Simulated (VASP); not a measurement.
# Ti3N4 in VASP: single point with PBE

Aim: the single point of Ti3N4 with PBE.

All numbers are computed with VASP 6.6.1; they aren't measurements. Logs are shortened: lines on timing, memory, paths and dates and some standing lists are left out, and cuts for length are marked.

### Step 1. The cell of the first run

The cell holds a slab with vacuum, 7 atoms: a = 3.003 Å, b = 3.003 Å, c = 21.355 Å, α = 90.00°, β = 90.00°, γ = 120.00°.

### Step 2. Single point, PBE

Contents of INCAR:

```
SYSTEM = Ti3N4
  PREC = Accurate
  ENCUT = 520
  EDIFF = 1E-6
  ISMEAR = 0
  SIGMA = 0.1
  LREAL = .FALSE.
  LASPH = .TRUE.
  NELM = 80
  ALGO = Normal
  ISIF = 2
  LWAVE = .FALSE.
  LCHARG = .FALSE.
  LDIPOL = .TRUE.
  IDIPOL = 3
  DIPOL = 0.5 0.5 0.499
  GGA = PE
  NBANDS = 37
```

Contents of KPOINTS:

```
regular mesh
0
G
  12 12 1
  0 0 0
```

Contents of POSCAR:

```
Ti3N4
1.0
    3.0028555063      0.0000000000      0.0000000000
   -1.5014277532      2.6005491524      0.0000000000
    0.0000000000      0.0000000000     21.3554637618
N Ti
4 3
Direct
    0.3333333333      0.6666666667      0.3277849677
    0.0000000000      0.0000000000      0.4425949892
    0.6666666667      0.3333333333      0.5533284528
    0.3333333333      0.6666666667      0.6613476023
    0.6666666667      0.3333333333      0.3851899785
    0.3333333333      0.6666666667      0.5008412510
    0.0000000000      0.0000000000      0.6251543477
```

Potentials or basis: VASP PAW PBE potentials, release 64 (N, Ti_sv).

Started as:

```console
$ cat potpaw_PBE.64/N/POTCAR potpaw_PBE.64/Ti_sv/POTCAR > POTCAR
$ mpirun -np 1 vasp_std > vasp.out
```

OUTCAR:

```text
SYSTEM = Ti3N4
   PREC = Accurate
   ENCUT = 520
   EDIFF = 1E-6
   ISMEAR = 0
   LREAL = .FALSE.
   LASPH = .TRUE.
   NELM = 80
   ISIF = 2
   GGA = PE

 ion  position               nearest neighbor table
   1  0.333  0.667  0.328-   5 2.12   5 2.12   5 2.12
   2  0.000  0.000  0.443-   5 2.12   5 2.12   5 2.12   6 2.13   6 2.13   6 2.13
   3  0.667  0.333  0.553-   6 2.06   6 2.06   6 2.06   7 2.31   7 2.31   7 2.31
   4  0.333  0.667  0.661-   7 1.90   7 1.90   7 1.90
   5  0.667  0.333  0.385-   2 2.12   2 2.12   2 2.12   1 2.12   1 2.12   1 2.12
   6  0.333  0.667  0.501-   3 2.06   3 2.06   3 2.06   2 2.13   2 2.13   2 2.13
   7  0.000  0.000  0.625-   4 1.90   4 1.90   4 1.90   3 2.31   3 2.31   3 2.31

  LATTYP: Found a hexagonal cell.
 ALAT       =     3.0028555063
 C/A-ratio  =     7.1117187347

  Lattice vectors:

 A1 = (   3.0028555063,   0.0000000000,   0.0000000000)
 A2 = (  -1.5014277532,   2.6005491524,   0.0000000000)
 A3 = (   0.0000000000,   0.0000000000,  21.3554637618)

Analysis of symmetry for initial positions (statically):
=====================================================================
 Subroutine PRICEL returns:
 Original cell was already a primitive cell.

 Routine SETGRP: Setting up the symmetry group for a
 hexagonal supercell.

 Subroutine GETGRP returns: Found  6 space group operations
 (whereof  6 operations were pure point group operations)
 out of a pool of 24 trial point group operations.

The static configuration has the point symmetry C_3v.

Analysis of symmetry for dynamics (positions and initial velocities):
=====================================================================
 Subroutine PRICEL returns:
 Original cell was already a primitive cell.

 Routine SETGRP: Setting up the symmetry group for a
 hexagonal supercell.

 Subroutine GETGRP returns: Found  6 space group operations
 (whereof  6 operations were pure point group operations)
 out of a pool of 24 trial point group operations.

The dynamic configuration has the point symmetry C_3v.

 Subroutine INISYM returns: Found  6 space group operations
 (whereof  6 operations are pure point group operations),
 and found     1 'primitive' translations

----------------------------------------------------------------------------------------

                                     Primitive cell

  volume of cell :     166.7664

  direct lattice vectors                    reciprocal lattice vectors
     3.002855506  0.000000000  0.000000000     0.333016357  0.192267083  0.000000000
    -1.501427753  2.600549152  0.000000000     0.000000000  0.384534166  0.000000000
     0.000000000  0.000000000 21.355463762     0.000000000  0.000000000  0.046826424

  length of vectors
     3.002855506  3.002855506 21.355463762     0.384534166  0.384534166  0.046826424

  position of ions in fractional coordinates (direct lattice)
     0.333333333  0.666666667  0.327784968
     0.000000000  0.000000000  0.442594989
     0.666666667  0.333333333  0.553328453
     0.333333333  0.666666667  0.661347602
     0.666666667  0.333333333  0.385189979
     0.333333333  0.666666667  0.500841251
     0.000000000  0.000000000  0.625154348

  ion indices of the primitive-cell ions
   primitive index   ion index
                 1           1
                 2           2
                 3           3
                 4           4
                 5           5
                 6           6
                 7           7

----------------------------------------------------------------------------------------

 KPOINTS: regular mesh

Automatic generation of k-mesh.
 Grid dimensions read from file:
 generate k-points for:   12   12    1

 Generating k-lattice:

  Cartesian coordinates                     Fractional coordinates (reciprocal lattice)
     0.027751363  0.016022257  0.000000000     0.083333333 -0.000000000  0.000000000
     0.000000000  0.032044514  0.000000000     0.000000000  0.083333333  0.000000000
     0.000000000  0.000000000  0.046826424     0.000000000  0.000000000  1.000000000

  Length of vectors
     0.032044514  0.032044514  0.046826424

  Shift w.r.t. Gamma in fractional coordinates (k-lattice)
     0.000000000  0.000000000  0.000000000

 Subroutine IBZKPT returns following result:
 ===========================================

 Found     19 irreducible k-points:

 Following reciprocal coordinates:
            Coordinates               Weight
  0.000000  0.000000  0.000000      1.000000
  0.083333 -0.000000  0.000000      6.000000
  0.166667 -0.000000  0.000000      6.000000
  0.250000  0.000000  0.000000      6.000000
  0.333333 -0.000000  0.000000      6.000000
  0.416667 -0.000000  0.000000      6.000000
[... 11 lines left out ...]
  0.333333  0.250000  0.000000     12.000000
  0.333333  0.333333  0.000000      2.000000
   k-points           NKPTS =     19   k-points in BZ     NKDIM =     19   number of bands    NBANDS=     37
   number of dos      NEDOS =    301   number of ions     NIONS =      7
   total plane-waves  NPLWV =  92160
   dimension x,y,z NGX =    24 NGY =   24 NGZ =  160
   dimension x,y,z NGXF=    48 NGYF=   48 NGZF=  320
   ions per type =               4   3
   NGX,Y,Z   is equivalent  to a cutoff of  13.29, 13.29, 12.46 a.u.
   NGXF,Y,Z  is equivalent  to a cutoff of  26.57, 26.57, 24.91 a.u.
 SYSTEM =  Ti3N4
   PREC   = accura    normal or accurate (medium, high low for compatibility)
   ISTART =      0    job   : 0-new  1-cont  2-samecut
   ICHARG =      2    charge: 1-file 2-atom 10-const
   ISPIN  =      1    spin polarized calculation?
   LNONCOLLINEAR =      F non collinear calculations
   LSORBIT =      F    spin-orbit coupling
   LASPH  =      T    aspherical Exc in radial PAW
   ENCUT  =  520.0 eV  38.22 Ry    6.18 a.u.   5.58  5.58 39.71*2*pi/ulx,y,z
   NELM   =     80;   NELMIN=  2; NELMDL= -5     # of ELM steps
   EDIFF  = 0.1E-05   stopping-criterion for ELM
   LREAL  =      F    real-space projection
   EDIFFG = 0.1E-04   stopping-criterion for IOM
   NSW    =      0    number of steps for IOM
   IBRION =     -1    ionic relax: 0-MD 1-quasi-New 2-CG
   NFREE  =      0    steps in history (QN), initial steepest desc. (CG)
   ISIF   =      2    stress and relaxation
   ISYM   =      2    0-nonsym 1-usesym 2-fastsym
   POTIM  = 0.5000    time-step for ionic-motion
   TEBEG  =    0.0;   TEEND  =   0.0 temperature during run
   PSTRESS=    0.0 pullay stress
   NELECT =      56.0000    total number of electrons
   NUPDOWN=      -1.0000    fix difference up-down
   EMIN   =  10.00;   EMAX   =-10.00  energy-range for DOS
   EFERMI =   0.00;   METHOD = LEGACY
   ISMEAR =     0;   SIGMA  =   0.10  broadening in eV -4-tet -1-fermi 0-gaus
   EFERMI_NEDOS =   21; number of points for ismear=-14 and -15
   IALGO  =     38    algorithm
   IMIX   =      4    mixing-type and parameters
     AMIX     =   0.40;   BMIX     =  1.00
     AMIX_MAG =   1.60;   BMIX_MAG =  1.00
  volume/ion in A,a.u.               =      23.82       160.77
  Fermi-wavevector in a.u.,A,eV,Ry     =   1.137893  2.150306 17.616823  1.294800
  Thomas-Fermi vector in A             =   2.274598
   LORBIT       =      0    0 simple, 1 ext, 2 COOP (PROOUT), +10 PAW based schemes
   GGA     = PE    functional components
   LHFCALC =     F    Hartree Fock is set to
   AEXX    =    0.0000 exact exchange contribution
   IVDW    =     0    specifies the selected vdW correction
   LEPSILON=     F    determine dielectric tensor
   LRPA    =     F    only Hartree local field effects (RPA)
 non-spin polarized calculation
 Gauss-broadening in eV      SIGMA  =   0.10
  energy-cutoff  :      520.00
  volume of cell :      166.77
 maximum number of plane-waves:      4567
 NGX is ok and might be reduce to    24
   NGX = 11   NGY = 11   NGZ = 79

 dipolmoment           0.000000      0.000000      0.010709 electrons x Angstroem

 number of electron      56.0000011 magnetization

 dipolmoment           0.000000      0.000000     -0.057187 electrons x Angstroem

 Free energy of the ion-electron system (eV)
  ---------------------------------------------------
  ext. energy  EPLUGINS =         0.00000000
  ---------------------------------------------------
  free energy    TOTEN  =       -64.44096733 eV

  energy without entropy =      -64.43238923  energy(sigma->0) =      -64.43667828

 E-fermi :  -0.7131     XC(G=0):  -5.7927

 val. band max:       -0.7481510905   @ k =   0.0833   0.0833   0.0000
 cond. band min:      -0.6888049990   @ k =   0.4167  -0.0000   0.0000
 fundamental gap:      0.0593460915
 Fermi energy:        -0.7130656932

 k-point     1 :       0.0000    0.0000    0.0000
  band No.  band energies     occupation
      1     -58.6835      2.00000
      2     -57.6794      2.00000
      3     -57.3594      2.00000
      4     -35.0290      2.00000
      5     -34.7169      2.00000
      6     -34.7169      2.00000
[... 29 lines left out ...]
     36       1.9863      0.00000
     37       2.7669      0.00000

 k-point     2 :       0.0833   -0.0000    0.0000
  band No.  band energies     occupation
      1     -58.6793      2.00000
      2     -57.6749      2.00000
      3     -57.3553      2.00000
      4     -35.0210      2.00000
      5     -34.7501      2.00000
      6     -34.7238      2.00000
[... 29 lines left out ...]
     36       2.0231      0.00000
     37       2.5724      0.00000
[... 638 lines left out ...]
     36       2.4399      0.00000
     37       2.6260      0.00000

 k-point    19 :       0.3333    0.3333    0.0000
  band No.  band energies     occupation
      1     -58.6127      2.00000
      2     -57.6038      2.00000
      3     -57.2905      2.00000
      4     -35.0506      2.00000
      5     -35.0350      2.00000
      6     -34.8956      2.00000
[... 29 lines left out ...]
     36       2.4939      0.00000
     37       2.5305      0.00000

------------------------ aborting loop because EDIFF is reached ----------------------------------------

 vacuum level on the upper side and lower side of the slab       (xc-potential included)        -0.856         0.413

  FORCE on cell =-STRESS in cart. coord.  units (eV):
  Direction    XX          YY          ZZ          XY          YZ          ZX
  --------------------------------------------------------------------------------------
  -------------------------------------------------------------------------------------
  Total        1.0144310      1.0144310     -3.5820222     -0.0000000     -0.0000000     -0.0000000
  in kB        9.7459593      9.7459593    -34.4136193     -0.0000000     -0.0000000     -0.0000000
  external PRESSURE =      -4.9739002 kB  Pullay stress =       0.0000000 kB

 VOLUME and BASIS-vectors are now :
 -----------------------------------------------------------------------------
  energy-cutoff  :      520.00
  volume of cell :      166.77
      direct lattice vectors                 reciprocal lattice vectors
     3.002855506  0.000000000  0.000000000     0.333016357  0.192267083  0.000000000
    -1.501427753  2.600549152  0.000000000     0.000000000  0.384534166  0.000000000
     0.000000000  0.000000000 21.355463762     0.000000000  0.000000000  0.046826424

 POSITION                                       TOTAL-FORCE (eV/Angst)
 -----------------------------------------------------------------------------------
     -0.00000      1.73370      7.00000        -0.000000      0.000000      4.410458
      0.00000      0.00000      9.45182         0.000000      0.000000      1.308613
      1.50143      0.86685     11.81659         0.000000      0.000000      0.048209
     -0.00000      1.73370     14.12338        -0.000000      0.000000      0.051516
      1.50143      0.86685      8.22591         0.000000      0.000000     -5.768458
     -0.00000      1.73370     10.69570        -0.000000      0.000000     -0.024360
      0.00000      0.00000     13.35046         0.000000     -0.000000     -0.025979
 -----------------------------------------------------------------------------------
    total drift:                                0.000000     -0.000000      0.000888

  FREE ENERGIE OF THE ION-ELECTRON SYSTEM (eV)
  ---------------------------------------------------
  free  energy   TOTEN  =       -64.4409673318 eV

  energy  without entropy=      -64.4323892324  energy(sigma->0) =      -64.43667828

 vacuum level on the upper side and lower side of the slab         5.790         7.088
```

Run time: 3 min. Hardware: 1 thread of AMD EPYC 9R14 (Zen 4), shared host; peak memory 0.3 GiB.

What came out:

```yaml
Free_energy: -64.4410 eV
Largest_force: 5.768 eV/Å
Band_gap_on_the_k_mesh: zero (bands 28 and 29 overlap by 0.04 eV)
```

Forces on the atoms (eV/Å):
```
N    0.000  0.000  4.410
N    0.000  0.000  1.309
N    0.000  0.000  0.048
N    0.000  0.000  0.052
Ti   0.000  0.000 -5.768
Ti   0.000  0.000 -0.024
Ti   0.000  0.000 -0.026
```

The gap in the log of VASP goes by the Fermi energy; the results here count the filled bands.